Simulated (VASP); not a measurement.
Here is a VASP 6.6.1 calculation.

The input INCAR:

```
PREC = Accurate
ENCUT = 1350
EDIFF = 1E-6
ISMEAR = -1
SIGMA = 0.1
LREAL = F
LASPH = T
NELM = 120
ALGO = Normal
ISIF = 2
LWAVE = F
LCHARG = F
GGA = PE
NBANDS = 44
GGA_COMPAT = F
```

Contents of KPOINTS:

```
regular mesh
0
Gamma
  8 8 4
```

The input POSCAR:

```
BaZnPF
1.0
    4.2101350000      0.0000000000      0.0000000000
    0.0000000000      4.2101350000      0.0000000000
    0.0000000000      0.0000000000      9.5798370000
Ba Zn P F
2 2 2 2
Direct
    0.2500000000      0.2500000000      0.3317700000
    0.7500000000      0.7500000000      0.6682300000
    0.2500000000      0.7500000000      0.0000000000
    0.7500000000      0.2500000000      0.0000000000
    0.7500000000      0.7500000000      0.1491000000
    0.2500000000      0.2500000000      0.8509000000
    0.2500000000      0.7500000000      0.5000000000
    0.7500000000      0.2500000000      0.5000000000
```

Potentials or basis: VASP PAW PBE potentials, release 64 (Ba_sv, Zn, P, F_h).

Run with:

```console
$ cat potpaw_PBE.64/Ba_sv/POTCAR potpaw_PBE.64/Zn/POTCAR potpaw_PBE.64/P/POTCAR potpaw_PBE.64/F_h/POTCAR > POTCAR
$ mpirun -np 1 vasp_std > vasp.out
```

Task: What does it give for the largest force?

Result: 0.167 eV/Å.

Task: Estimate the pressure.

Result: -0.7 GPa.

Task: What does it give for the band gap on the k mesh?

Result: 0.45 eV.

Forces in eV/Å, atoms in the order of the input:
```
Ba   0.000  0.000 -0.093
Ba   0.000  0.000  0.093
Zn   0.000  0.000  0.000
Zn   0.000  0.000  0.000
P    0.000  0.000 -0.167
P    0.000  0.000  0.167
F    0.000  0.000  0.000
F    0.000  0.000  0.000
```

Caveat: semilocal functionals underestimate gaps, and a narrow one can read as zero; spin-orbit coupling is left out, which moves the levels of the heavy elements. Expect the measured gap to be larger: semilocal functionals such as PBE lack the derivative discontinuity.

The PBE single point behind this (8 atoms in its input) needed 21 min of wall time on one MPI rank of Intel Xeon Platinum 8488C (Sapphire Rapids). The host was shared with other jobs.
